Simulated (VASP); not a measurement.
# TiO2 in VASP: single point with PBE

Aim: the single point of TiO2 with PBE.

All numbers are computed with VASP 6.6.1; they aren't measurements. Logs are shortened: lines on timing, memory, paths and dates and some standing lists are left out, and cuts for length are marked.

## 1. The cell of the first run

The cell holds a slab with vacuum, 18 atoms: a = 3.811 Å, b = 3.811 Å, c = 26.858 Å, α = 90.00°, β = 90.00°, γ = 90.00°.

## 2. Single point, PBE

Contents of INCAR:

```
ALGO     = Normal         # electronic algorithm
DIPOL    = 0.5 0.5 0.500
EDIFF    = 1E-6           # SCF threshold, eV
ENCUT    = 520            # plane-wave cutoff, eV
GGA      = PE             # functional
GGA_COMPAT= F            
IDIPOL   = 3            
ISIF     = 2              # what is computed and relaxed
ISMEAR   = 0              # smearing method
LASPH    = T              # aspherical terms in the spheres
LCHARG   = F              # write CHGCAR
LDIPOL   = T            
LREAL    = F              # projectors in reciprocal space
LWAVE    = F              # write WAVECAR
NBANDS   = 87             # bands
NELM     = 120            # most SCF steps
NELMDL   = -8           
PREC     = Accurate       # precision mode
SIGMA    = 0.03           # smearing width, eV
```

Contents of KPOINTS:

```
k-points
0
Gamma
  5 5 1
```

Contents of POSCAR:

```
TiO2
1.0
    3.8111961722      0.0000000000      0.0000000000
    0.0000000000      3.8111961722      0.0000000000
    0.0000000000      0.0000000000     26.8582499430
O Ti
12 6
Direct
    0.0000000000      1.0000000000      0.2594279082
    0.5000000000      0.5000000000      0.2914851369
    0.5000000000      1.0000000000      0.3497169822
    0.0000000000      0.5000000000      0.3807575580
    0.5000000000      0.5000000000      0.4394669212
    0.0000000000      1.0000000000      0.4704837328
    0.0000000000      0.5000000000      0.5295177345
    0.5000000000      0.0000000000      0.5605348873
    0.0000000000      0.0000000000      0.6192449253
    0.5000000000      0.5000000000      0.6502855466
    0.5000000000      0.0000000000      0.7085172330
    0.0000000000      0.5000000000      0.7405732993
    0.5000000000      0.0000000000      0.2778104912
    0.5000000000      0.5000000000      0.3649944667
    0.0000000000      0.5000000000      0.4550112190
    0.0000000000      0.0000000000      0.5449839204
    0.5000000000      0.0000000000      0.6350013907
    0.5000000000      0.5000000000      0.7221866468
```

Potentials or basis: VASP PAW PBE potentials, release 64 (O, Ti_sv).

Launch:

```
$ cat potpaw_PBE.64/O/POTCAR potpaw_PBE.64/Ti_sv/POTCAR > POTCAR
$ mpirun -np 1 vasp_std > vasp.out
```

OUTCAR:

```text
EDIFF = 1E-6
   ENCUT = 520
   GGA = PE
   ISIF = 2
   ISMEAR = 0
   LASPH = T
   LREAL = F
   NELM = 120
   NELMDL = -8
   PREC = Accurate

 ion  position               nearest neighbor table
   1  0.000  0.000  0.259-  13 1.97  13 1.97
   2  0.500  0.500  0.291-  13 1.94  13 1.94  14 1.97
   3  0.500  0.000  0.350-  13 1.93  14 1.95  14 1.95
   4  0.000  0.500  0.381-  14 1.95  14 1.95  15 1.99
   5  0.500  0.500  0.439-  15 1.95  15 1.95  14 2.00
   6  0.000  0.000  0.470-  15 1.95  15 1.95  16 2.00
   7  0.000  0.500  0.530-  16 1.95  16 1.95  15 2.00
   8  0.500  0.000  0.561-  16 1.95  16 1.95  17 2.00
   9  0.000  0.000  0.619-  17 1.95  17 1.95  16 1.99
  10  0.500  0.500  0.650-  18 1.93  17 1.95  17 1.95
  11  0.500  0.000  0.709-  18 1.94  18 1.94  17 1.97
  12  0.000  0.500  0.741-  18 1.97  18 1.97
  13  0.500  0.000  0.278-   3 1.93   2 1.94   2 1.94   1 1.97   1 1.97
  14  0.500  0.500  0.365-   3 1.95   3 1.95   4 1.95   4 1.95   2 1.97   5 2.00
  15  0.000  0.500  0.455-   6 1.95   6 1.95   5 1.95   5 1.95   4 1.99   7 2.00
  16  0.000  0.000  0.545-   7 1.95   7 1.95   8 1.95   8 1.95   9 1.99   6 2.00
  17  0.500  0.000  0.635-  10 1.95  10 1.95   9 1.95   9 1.95  11 1.97   8 2.00
  18  0.500  0.500  0.722-  10 1.93  11 1.94  11 1.94  12 1.97  12 1.97

  LATTYP: Found a simple tetragonal cell.
 ALAT       =     3.8111961722
 C/A-ratio  =     7.0471969244

  Lattice vectors:

 A1 = (   3.8111961722,   0.0000000000,   0.0000000000)
 A2 = (   0.0000000000,   3.8111961722,   0.0000000000)
 A3 = (   0.0000000000,   0.0000000000,  26.8582499430)

Analysis of symmetry for initial positions (statically):
=====================================================================
 Subroutine PRICEL returns:
 Original cell was already a primitive cell.

 Routine SETGRP: Setting up the symmetry group for a
 simple tetragonal supercell.

 Subroutine GETGRP returns: Found  8 space group operations
 (whereof  4 operations were pure point group operations)
 out of a pool of 16 trial point group operations.

The static configuration has the point symmetry C_2v.
 The point group associated with its full space group is D_2h.

Analysis of symmetry for dynamics (positions and initial velocities):
=====================================================================
 Subroutine PRICEL returns:
 Original cell was already a primitive cell.

 Routine SETGRP: Setting up the symmetry group for a
 simple tetragonal supercell.

 Subroutine GETGRP returns: Found  8 space group operations
 (whereof  4 operations were pure point group operations)
 out of a pool of 16 trial point group operations.

The dynamic configuration has the point symmetry C_2v.
 The point group associated with its full space group is D_2h.

 Subroutine INISYM returns: Found  8 space group operations
 (whereof  4 operations are pure point group operations),
 and found     1 'primitive' translations

----------------------------------------------------------------------------------------

                                     Primitive cell

  volume of cell :     390.1219

  direct lattice vectors                    reciprocal lattice vectors
     3.811196172  0.000000000  0.000000000     0.262384814  0.000000000  0.000000000
     0.000000000  3.811196172  0.000000000     0.000000000  0.262384814  0.000000000
     0.000000000  0.000000000 26.858249943     0.000000000  0.000000000  0.037232508

  length of vectors
     3.811196172  3.811196172 26.858249943     0.262384814  0.262384814  0.037232508

  position of ions in fractional coordinates (direct lattice)
     0.000000000  0.000000000  0.259427908
     0.500000000  0.500000000  0.291485137
     0.500000000  0.000000000  0.349716982
     0.000000000  0.500000000  0.380757558
     0.500000000  0.500000000  0.439466921
     0.000000000  0.000000000  0.470483733
[... 10 lines left out ...]
     0.500000000  0.000000000  0.635001391
     0.500000000  0.500000000  0.722186647

  ion indices of the primitive-cell ions
   primitive index   ion index
                 1           1
                 2           2
                 3           3
                 4           4
                 5           5
                 6           6
[... 10 lines left out ...]
                17          17
                18          18

----------------------------------------------------------------------------------------

 KPOINTS: k-points

Automatic generation of k-mesh.
 Grid dimensions read from file:
 generate k-points for:    5    5    1

 Generating k-lattice:

  Cartesian coordinates                     Fractional coordinates (reciprocal lattice)
     0.052476963  0.000000000  0.000000000     0.200000000  0.000000000  0.000000000
     0.000000000  0.052476963  0.000000000     0.000000000  0.200000000  0.000000000
     0.000000000  0.000000000  0.037232508     0.000000000  0.000000000  1.000000000

  Length of vectors
     0.052476963  0.052476963  0.037232508

  Shift w.r.t. Gamma in fractional coordinates (k-lattice)
     0.000000000  0.000000000  0.000000000

 Subroutine IBZKPT returns following result:
 ===========================================

 Found      9 irreducible k-points:

 Following reciprocal coordinates:
            Coordinates               Weight
  0.000000  0.000000  0.000000      1.000000
  0.200000  0.000000  0.000000      2.000000
  0.000000  0.200000  0.000000      2.000000
  0.400000  0.000000  0.000000      2.000000
  0.000000  0.400000  0.000000      2.000000
  0.200000  0.200000  0.000000      4.000000
  0.400000  0.200000  0.000000      4.000000
 -0.200000  0.400000  0.000000      4.000000
  0.400000  0.400000  0.000000      4.000000
   k-points           NKPTS =      9   k-points in BZ     NKDIM =      9   number of bands    NBANDS=     87
   number of dos      NEDOS =    301   number of ions     NIONS =     18
   total plane-waves  NPLWV = 156800
   dimension x,y,z NGX =    28 NGY =   28 NGZ =  200
   dimension x,y,z NGXF=    56 NGYF=   56 NGZF=  400
   ions per type =              12   6
   NGX,Y,Z   is equivalent  to a cutoff of  12.21, 12.21, 12.38 a.u.
   NGXF,Y,Z  is equivalent  to a cutoff of  24.43, 24.43, 24.76 a.u.
 SYSTEM =  unknown system
   PREC   = accura    normal or accurate (medium, high low for compatibility)
   ISTART =      0    job   : 0-new  1-cont  2-samecut
   ICHARG =      2    charge: 1-file 2-atom 10-const
   ISPIN  =      1    spin polarized calculation?
   LNONCOLLINEAR =      F non collinear calculations
   LSORBIT =      F    spin-orbit coupling
   LASPH  =      T    aspherical Exc in radial PAW
   ENCUT  =  520.0 eV  38.22 Ry    6.18 a.u.   7.09  7.09 49.94*2*pi/ulx,y,z
   NELM   =    120;   NELMIN=  2; NELMDL= -8     # of ELM steps
   EDIFF  = 0.1E-05   stopping-criterion for ELM
   LREAL  =      F    real-space projection
   EDIFFG = 0.1E-04   stopping-criterion for IOM
   NSW    =      0    number of steps for IOM
   IBRION =     -1    ionic relax: 0-MD 1-quasi-New 2-CG
   NFREE  =      0    steps in history (QN), initial steepest desc. (CG)
   ISIF   =      2    stress and relaxation
   ISYM   =      2    0-nonsym 1-usesym 2-fastsym
   POTIM  = 0.5000    time-step for ionic-motion
   TEBEG  =    0.0;   TEEND  =   0.0 temperature during run
   PSTRESS=    0.0 pullay stress
   NELECT =     144.0000    total number of electrons
   NUPDOWN=      -1.0000    fix difference up-down
   EMIN   =  10.00;   EMAX   =-10.00  energy-range for DOS
   EFERMI =   0.00;   METHOD = LEGACY
   ISMEAR =     0;   SIGMA  =   0.03  broadening in eV -4-tet -1-fermi 0-gaus
   EFERMI_NEDOS =   21; number of points for ismear=-14 and -15
   IALGO  =     38    algorithm
   IMIX   =      4    mixing-type and parameters
     AMIX     =   0.40;   BMIX     =  1.00
     AMIX_MAG =   1.60;   BMIX_MAG =  1.00
  volume/ion in A,a.u.               =      21.67       146.26
  Fermi-wavevector in a.u.,A,eV,Ry     =   1.174345  2.219190 18.763594  1.379085
  Thomas-Fermi vector in A             =   2.310743
   LORBIT       =      0    0 simple, 1 ext, 2 COOP (PROOUT), +10 PAW based schemes
   GGA     = PE    functional components
   LHFCALC =     F    Hartree Fock is set to
   AEXX    =    0.0000 exact exchange contribution
   IVDW    =     0    specifies the selected vdW correction
   LEPSILON=     F    determine dielectric tensor
   LRPA    =     F    only Hartree local field effects (RPA)
 non-spin polarized calculation
 Gauss-broadening in eV      SIGMA  =   0.03
  energy-cutoff  :      520.00
  volume of cell :      390.12
 maximum number of plane-waves:     10542
   NGX = 15   NGY = 15   NGZ = 99

 number of electron     143.9999975 magnetization

 dipolmoment           0.000000      0.000000      0.000996 electrons x Angstroem

 Free energy of the ion-electron system (eV)
  ---------------------------------------------------
  ext. energy  EPLUGINS =         0.00000000
  ---------------------------------------------------
  free energy    TOTEN  =      -159.70499226 eV

  energy without entropy =     -159.70499226  energy(sigma->0) =     -159.70499226

 E-fermi :  -0.6533     XC(G=0):  -6.2123

 val. band max:       -0.8898465763   @ k =   0.4000   0.4000   0.0000
 cond. band min:       0.5146190489   @ k =   0.0000   0.0000   0.0000
 fundamental gap:      1.4044656252
 Fermi energy:        -0.6533236511

 k-point     1 :       0.0000    0.0000    0.0000
  band No.  band energies     occupation
      1     -58.0822      2.00000
      2     -58.0721      2.00000
      3     -58.0551      2.00000
      4     -58.0364      2.00000
      5     -57.7324      2.00000
      6     -57.7216      2.00000
[... 772 lines left out ...]
     83       2.2663      0.00000
     84       2.2882      0.00000
 [bands above 84 left out]

------------------------ aborting loop because EDIFF is reached ----------------------------------------

 vacuum level on the upper side and lower side of the slab       (xc-potential included)        -0.126        -0.138

  FORCE on cell =-STRESS in cart. coord.  units (eV):
  Direction    XX          YY          ZZ          XY          YZ          ZX
  --------------------------------------------------------------------------------------
  -------------------------------------------------------------------------------------
  Total      -17.9115002      3.7767020      0.8099336      0.0000000      0.0000000      0.0000000
  in kB      -73.5600856     15.5103995      3.3262866      0.0000000      0.0000000      0.0000000
  external PRESSURE =     -18.2411332 kB  Pullay stress =       0.0000000 kB

 VOLUME and BASIS-vectors are now :
 -----------------------------------------------------------------------------
  energy-cutoff  :      520.00
  volume of cell :      390.12
      direct lattice vectors                 reciprocal lattice vectors
     3.811196172  0.000000000  0.000000000     0.262384814  0.000000000  0.000000000
     0.000000000  3.811196172  0.000000000     0.000000000  0.262384814  0.000000000
     0.000000000  0.000000000 26.858249943     0.000000000  0.000000000  0.037232508

 POSITION                                       TOTAL-FORCE (eV/Angst)
 -----------------------------------------------------------------------------------
      0.00000      0.00000      6.96778         0.000000      0.000000      0.011148
      1.90560      1.90560      7.82878         0.000000      0.000000      0.017916
      1.90560      0.00000      9.39279         0.000000      0.000000      0.017795
      0.00000      1.90560     10.22648         0.000000      0.000000     -0.014485
      1.90560      1.90560     11.80331         0.000000      0.000000      0.041263
      0.00000      0.00000     12.63637         0.000000      0.000000     -0.024925
[... 10 lines left out ...]
      1.90560      0.00000     17.05503         0.000000      0.000000      0.042758
      1.90560      1.90560     19.39667         0.000000      0.000000      0.108668
 -----------------------------------------------------------------------------------
    total drift:                                0.000000      0.000000      0.331530

  FREE ENERGIE OF THE ION-ELECTRON SYSTEM (eV)
  ---------------------------------------------------
  free  energy   TOTEN  =      -159.7049922598 eV

  energy  without entropy=     -159.7049922598  energy(sigma->0) =     -159.70499226

 vacuum level on the upper side and lower side of the slab         5.284         5.272
```

Run time: 14 min. Hardware: 1 thread of Oxide Virtual Turin-like, shared host; peak memory 0.49 GiB.

Results:

* Free energy: -159.7050 eV
* Largest force: 0.109 eV/Å
* Band gap on the k mesh: 1.40 eV (least direct gap 1.68 eV)

Forces in eV/Å, atoms in the order of the input:
```
O    0.000  0.000  0.011
O    0.000  0.000  0.018
O    0.000  0.000  0.018
O    0.000  0.000 -0.014
O    0.000  0.000  0.041
O    0.000  0.000 -0.025
O    0.000  0.000  0.025
O    0.000  0.000 -0.041
O    0.000  0.000  0.014
O    0.000  0.000 -0.018
O    0.000  0.000 -0.018
O    0.000  0.000 -0.011
Ti   0.000  0.000 -0.109
Ti   0.000  0.000 -0.043
Ti   0.000  0.000  0.008
Ti   0.000  0.000 -0.008
Ti   0.000  0.000  0.043
Ti   0.000  0.000  0.109
```

Levels at points of the mesh, in eV from the valence-band top:
```csv
k point,band 70,band 71,band 72,band 73,band 74,band 75
"(0.00, 0.00, 0.00)",-0.82,-0.29,-0.28,1.40,1.52,1.72
```
